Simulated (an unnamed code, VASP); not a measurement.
## MgS in VASP and in the unnamed code

```
Mg S
1.0
     0.00000    2.59084    2.54980
     2.59084    0.00000    2.54980
     2.59084    2.59084    0.00000
Mg S
1 1
Direct
  0.00000 0.00000 0.00000
  0.50000 0.50000 0.50000
```

Change from the starting cell: strained cell.

Alike in both runs: functional LDA; k mesh 6 × 6 × 6; occupations gaussian, width 0.02 eV; no spin polarisation.

The unnamed code relaxed the structure, and its values are those at the end. VASP's run is a single point on that final structure, the one shown.

|  | VASP | unnamed code |
| --- | --- | --- |
| version | VASP 6.6.1 | unnamed code |
| potentials or method | VASP PAW LDA potentials, release 64 (Mg, S), cutoff 600 eV | scalar-relativistic, plane waves, PAW |
| valence electrons in the cell | 8 | 16 |

VASP gave:

* gap on the k mesh at the Fermi level (eV): 2.54
* least direct gap on the mesh (eV): 3.69
* pressure (GPa): -1.7

Problem. Estimate the unnamed code's values.

Solution. gap on the k mesh at the Fermi level (eV): 2.54; least direct gap on the mesh (eV): 3.68; pressure (GPa): -1.1.

LDA's correlation is that of Perdew and Zunger in VASP and of Perdew and Wang (1992) in the unnamed code. VASP's potentials hold 8 valence electrons a cell and the unnamed code's 16, so a difference there can come from the potentials and not from the codes. The unnamed code's warnings: stress scf threshold loose.

Time and hardware:

- unnamed code: 0.66 s of wall time on 4 threads of an Intel Xeon Platinum 8259CL (Skylake/Cascade Lake), started by `dft run input.yaml --threads 4 --pin off --max-ram 10240MiB --backend cpu --events-out ev --progress --plain --runs-dir out`.

Each run was timed once on a host shared with other jobs, which can slow it. The unnamed code's time covers its whole relaxation. The unnamed code was a development build. These times show the scale of the cost.
